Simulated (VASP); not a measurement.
# N2 in VASP: a series of runs

Runs on N2. Level: PBEsol. Tasks: single point, relaxation of the atoms.

All numbers are computed with VASP 6.6.1; they aren't measurements. Logs are shortened: lines on timing, memory, paths and dates and some standing lists are left out, and cuts for length are marked.

**1. The cell of the first run**

The cell holds a molecule in a box, 2 atoms: a = 9.000 Å, b = 9.500 Å, c = 10.000 Å, α = 90.00°, β = 90.00°, γ = 90.00°.

**2. Single point, PBEsol**

Input file INCAR:

```
ALGO = Normal ; EDIFF = 1E-6
ENCUT = 520 ; GGA = PS
ISIF = 2 ; ISMEAR = -1
LASPH = T ; LCHARG = T
LELF = T ; LREAL = F
LVHAR = T ; LWAVE = F
NBANDS = 12 ; NELM = 80
PREC = Accurate ; SIGMA = 0.02
```

Input file KPOINTS:

```
k-points
0
Gamma
  1 1 1
```

Input file POSCAR:

```
N
1.0
    9.0000000000      0.0000000000      0.0000000000
    0.0000000000      9.5000000000      0.0000000000
    0.0000000000      0.0000000000     10.0000000000
N
2
Direct
    0.5000000000      0.5000000000      0.4450028052
    0.5000000000      0.5000000000      0.5549971948
```

Potentials or basis: VASP PAW PBE potentials, release 64 (N).

Command:

```sh
$ cat potpaw_PBE.64/N/POTCAR > POTCAR
$ mpirun -np 1 vasp_gam > vasp.out
```

OUTCAR:

```text
EDIFF = 1E-6
   ENCUT = 520
   GGA = PS
   ISIF = 2
   ISMEAR = -1
   LASPH = T
   LREAL = F
   NELM = 80
   PREC = Accurate

 ion  position               nearest neighbor table
   1  0.500  0.500  0.445-   2 1.10
   2  0.500  0.500  0.555-   1 1.10

  LATTYP: Found a simple orthorhombic cell.
 ALAT       =     9.0000000000
 B/A-ratio  =     1.0555555556
 C/A-ratio  =     1.1111111111

  Lattice vectors:

 A1 = (   9.0000000000,   0.0000000000,   0.0000000000)
 A2 = (   0.0000000000,   9.5000000000,   0.0000000000)
 A3 = (   0.0000000000,   0.0000000000,  10.0000000000)

Analysis of symmetry for initial positions (statically):
=====================================================================
 Subroutine PRICEL returns:
 Original cell was already a primitive cell.

 Routine SETGRP: Setting up the symmetry group for a
 simple orthorhombic supercell.

 Subroutine GETGRP returns: Found  8 space group operations
 (whereof  8 operations were pure point group operations)
 out of a pool of  8 trial point group operations.

The static configuration has the point symmetry D_2h.

Analysis of symmetry for dynamics (positions and initial velocities):
=====================================================================
 Subroutine PRICEL returns:
 Original cell was already a primitive cell.

 Routine SETGRP: Setting up the symmetry group for a
 simple orthorhombic supercell.

 Subroutine GETGRP returns: Found  8 space group operations
 (whereof  8 operations were pure point group operations)
 out of a pool of  8 trial point group operations.

The dynamic configuration has the point symmetry D_2h.

 Subroutine INISYM returns: Found  8 space group operations
 (whereof  8 operations are pure point group operations),
 and found     1 'primitive' translations

----------------------------------------------------------------------------------------

                                     Primitive cell

  volume of cell :     855.0000

  direct lattice vectors                    reciprocal lattice vectors
     9.000000000  0.000000000  0.000000000     0.111111111  0.000000000  0.000000000
     0.000000000  9.500000000  0.000000000     0.000000000  0.105263158  0.000000000
     0.000000000  0.000000000 10.000000000     0.000000000  0.000000000  0.100000000

  length of vectors
     9.000000000  9.500000000 10.000000000     0.111111111  0.105263158  0.100000000

  position of ions in fractional coordinates (direct lattice)
     0.500000000  0.500000000  0.445002805
     0.500000000  0.500000000  0.554997195

  ion indices of the primitive-cell ions
   primitive index   ion index
                 1           1
                 2           2

----------------------------------------------------------------------------------------

 KPOINTS: k-points

Automatic generation of k-mesh.
 Grid dimensions read from file:
 generate k-points for:    1    1    1

 Generating k-lattice:

  Cartesian coordinates                     Fractional coordinates (reciprocal lattice)
     0.111111111  0.000000000  0.000000000     1.000000000  0.000000000  0.000000000
     0.000000000  0.105263158  0.000000000     0.000000000  1.000000000  0.000000000
     0.000000000  0.000000000  0.100000000     0.000000000  0.000000000  1.000000000

  Length of vectors
     0.111111111  0.105263158  0.100000000

  Shift w.r.t. Gamma in fractional coordinates (k-lattice)
     0.000000000  0.000000000  0.000000000

 Subroutine IBZKPT returns following result:
 ===========================================

 Found      1 irreducible k-points:

 Following reciprocal coordinates:
            Coordinates               Weight
  0.000000  0.000000  0.000000      1.000000
   k-points           NKPTS =      1   k-points in BZ     NKDIM =      1   number of bands    NBANDS=     12
   number of dos      NEDOS =    301   number of ions     NIONS =      2
   total plane-waves  NPLWV = 403200
   dimension x,y,z NGX =    70 NGY =   72 NGZ =   80
   dimension x,y,z NGXF=   140 NGYF=  144 NGZF=  160
   ions per type =               2
   NGX,Y,Z   is equivalent  to a cutoff of  12.93, 12.60, 13.30 a.u.
   NGXF,Y,Z  is equivalent  to a cutoff of  25.86, 25.20, 26.60 a.u.
 SYSTEM =  unknown system
   PREC   = accura    normal or accurate (medium, high low for compatibility)
   ISTART =      0    job   : 0-new  1-cont  2-samecut
   ICHARG =      2    charge: 1-file 2-atom 10-const
   ISPIN  =      1    spin polarized calculation?
   LNONCOLLINEAR =      F non collinear calculations
   LSORBIT =      F    spin-orbit coupling
   LASPH  =      T    aspherical Exc in radial PAW
   ENCUT  =  520.0 eV  38.22 Ry    6.18 a.u.  16.73 17.66 18.59*2*pi/ulx,y,z
   NELM   =     80;   NELMIN=  2; NELMDL= -5     # of ELM steps
   EDIFF  = 0.1E-05   stopping-criterion for ELM
   LREAL  =      F    real-space projection
   EDIFFG = 0.1E-04   stopping-criterion for IOM
   NSW    =      0    number of steps for IOM
   IBRION =     -1    ionic relax: 0-MD 1-quasi-New 2-CG
   NFREE  =      0    steps in history (QN), initial steepest desc. (CG)
   ISIF   =      2    stress and relaxation
   ISYM   =      2    0-nonsym 1-usesym 2-fastsym
   POTIM  = 0.5000    time-step for ionic-motion
   TEBEG  =    0.0;   TEEND  =   0.0 temperature during run
   PSTRESS=    0.0 pullay stress
   NELECT =      10.0000    total number of electrons
   NUPDOWN=      -1.0000    fix difference up-down
   EMIN   =  10.00;   EMAX   =-10.00  energy-range for DOS
   EFERMI =   0.00;   METHOD = LEGACY
   ISMEAR =    -1;   SIGMA  =   0.02  broadening in eV -4-tet -1-fermi 0-gaus
   EFERMI_NEDOS =   21; number of points for ismear=-14 and -15
   IALGO  =     38    algorithm
   IMIX   =      4    mixing-type and parameters
     AMIX     =   0.40;   BMIX     =  1.00
     AMIX_MAG =   1.60;   BMIX_MAG =  1.00
  volume/ion in A,a.u.               =     427.50      2884.91
  Fermi-wavevector in a.u.,A,eV,Ry     =   0.371609  0.702239  1.878872  0.138093
  Thomas-Fermi vector in A             =   1.299861
   LORBIT       =      0    0 simple, 1 ext, 2 COOP (PROOUT), +10 PAW based schemes
   GGA     = PS    functional components
   LHFCALC =     F    Hartree Fock is set to
   AEXX    =    0.0000 exact exchange contribution
   IVDW    =     0    specifies the selected vdW correction
   LEPSILON=     F    determine dielectric tensor
   LRPA    =     F    only Hartree local field effects (RPA)
 non-spin polarized calculation
  energy-cutoff  :      520.00
  volume of cell :      855.00
 maximum number of plane-waves:     11510
 NGX is ok and might be reduce to    70

 number of electron      10.0000000 magnetization

 Free energy of the ion-electron system (eV)
  ---------------------------------------------------
  ext. energy  EPLUGINS =         0.00000000
  ---------------------------------------------------
  free energy    TOTEN  =       -17.05054875 eV

  energy without entropy =      -17.05054875  energy(sigma->0) =      -17.05054875

 E-fermi :  -9.4902     XC(G=0):  -0.6711

 val. band max:       -9.9885461715   @ k =   0.0000   0.0000   0.0000
 cond. band min:      -1.8000466488   @ k =   0.0000   0.0000   0.0000
 fundamental gap:      8.1884995228
 Fermi energy:        -9.4902243586

 k-point     1 :       0.0000    0.0000    0.0000
  band No.  band energies     occupation
      1     -28.1735      2.00000
      2     -13.1918      2.00000
      3     -11.4966      2.00000
      4     -11.4966      2.00000
      5      -9.9885      2.00000
      6      -1.8000      0.00000
      7      -1.7996      0.00000
      8      -0.1611      0.00000
      9       1.2330      0.00000
     10       1.3076      0.00000
     11       1.3142      0.00000
     12       1.5557      0.00000

------------------------ aborting loop because EDIFF is reached ----------------------------------------

  FORCE on cell =-STRESS in cart. coord.  units (eV):
  Direction    XX          YY          ZZ          XY          YZ          ZX
  --------------------------------------------------------------------------------------
  -------------------------------------------------------------------------------------
  Total       -0.0587883     -0.0570371      1.9686788     -0.0000000      0.0000000      0.0000000
  in kB       -0.1101629     -0.1068814      3.6890908     -0.0000000      0.0000000      0.0000000
  external PRESSURE =       1.1573488 kB  Pullay stress =       0.0000000 kB

 VOLUME and BASIS-vectors are now :
 -----------------------------------------------------------------------------
  energy-cutoff  :      520.00
  volume of cell :      855.00
      direct lattice vectors                 reciprocal lattice vectors
     9.000000000  0.000000000  0.000000000     0.111111111  0.000000000  0.000000000
     0.000000000  9.500000000  0.000000000     0.000000000  0.105263158  0.000000000
     0.000000000  0.000000000 10.000000000     0.000000000  0.000000000  0.100000000

 POSITION                                       TOTAL-FORCE (eV/Angst)
 -----------------------------------------------------------------------------------
      4.50000      4.75000      4.45003         0.000000      0.000000     -1.873103
      4.50000      4.75000      5.54997         0.000000      0.000000      1.873103
 -----------------------------------------------------------------------------------
    total drift:                                0.000000      0.000000      0.000000

  FREE ENERGIE OF THE ION-ELECTRON SYSTEM (eV)
  ---------------------------------------------------
  free  energy   TOTEN  =       -17.0505487510 eV

  energy  without entropy=      -17.0505487510  energy(sigma->0) =      -17.05054875
```

It took 26 s on 1 thread of AMD EPYC 9R45 (Zen 5), shared host; peak memory 0.7 GiB.

Results:

```
Free energy                     : -17.0505 eV
Largest force                   : 1.873 eV/Å
Gap between the frontier levels : 8.19 eV
```

Forces on the atoms (eV/Å):
```
N    0.000  0.000 -1.873
N    0.000  0.000  1.873
```

Levels at points of the mesh, in eV from the valence-band top:
| k point | band 3 | band 4 | band 5 | band 6 | band 7 | band 8 |
| --- | --- | --- | --- | --- | --- | --- |
| (0.00, 0.00, 0.00) | -1.51 | -1.51 | 0.00 | 8.19 | 8.19 | 9.83 |

Caveat: the standard files for N, O and F lose accuracy on very short bonds; the PAW data sets were made with another functional, which shifts forces and pressure a little.

**3. Relaxation of the atoms, PBEsol**

Input file INCAR:

```
ALGO = Normal ; EDIFF = 1E-7
EDIFFG = -0.01 ; ENCUT = 520
GGA = PS ; IBRION = 2
ISIF = 2 ; ISMEAR = -1
LASPH = True ; LCHARG = False
LREAL = False ; LWAVE = False
NELM = 80 ; NSW = 80
PREC = Accurate ; SIGMA = 0.02
```

KPOINTS is that of step 2.

Input file POSCAR:

```
N
1.0
    9.0000000000      0.0000000000      0.0000000000
    0.0000000000      9.5000000000      0.0000000000
    0.0000000000      0.0000000000     10.0000000000
N
2
Direct
    0.5000000000      0.5000000000      0.4445000000
    0.5000000000      0.5000000000      0.5555000000
```

Potentials or basis: VASP PAW PBE potentials, release 64 (N).

Command:

```sh
$ cat potpaw_PBE.64/N/POTCAR > POTCAR
$ mpirun -np 1 vasp_gam > vasp.out
```

It took 56 s on 1 thread of AMD EPYC 9R45 (Zen 5), shared host; peak memory 0.76 GiB.

The run converged. Its results:

| Item | Value |
| --- | --- |
| Free energy | -17.0614 eV |
| Energy gained by relaxing | 0.1 meV/atom |
| Ionic steps | 3 |
| Gap between the frontier levels | 8.05 eV |

The path:
| step | energy change (eV) | largest force (eV/Å) | pressure (GPa) |
| --- | --- | --- | --- |
| 1 | 0.0000 | 0.2544 | 0.01 |
| 2 | 0.0376 | 3.2056 | -0.24 |
| 3 | -0.0002 | 0.0004 | -0.01 |

Final structure:
```xyz
2
Lattice="9.0000 0.0000 0.0000 0.0000 9.5000 0.0000 0.0000 0.0000 10.0000" Properties=species:S:1:pos:R:3 pbc="T T T"
N     4.5000    4.7500    4.4442
N     4.5000    4.7500    5.5558
```

Levels at points of the mesh, in eV from the valence-band top:
```csv
k point,band 2,band 3,band 4,band 5,band 6,band 7,band 8,band 9
"(0.00, 0.00, 0.00)",-3.29,-1.42,-1.42,0.00,8.05,8.05,9.82,11.21
```

Caveat: the standard files for N, O and F lose accuracy on very short bonds; the PAW data sets were made with another functional, which shifts forces and pressure a little.
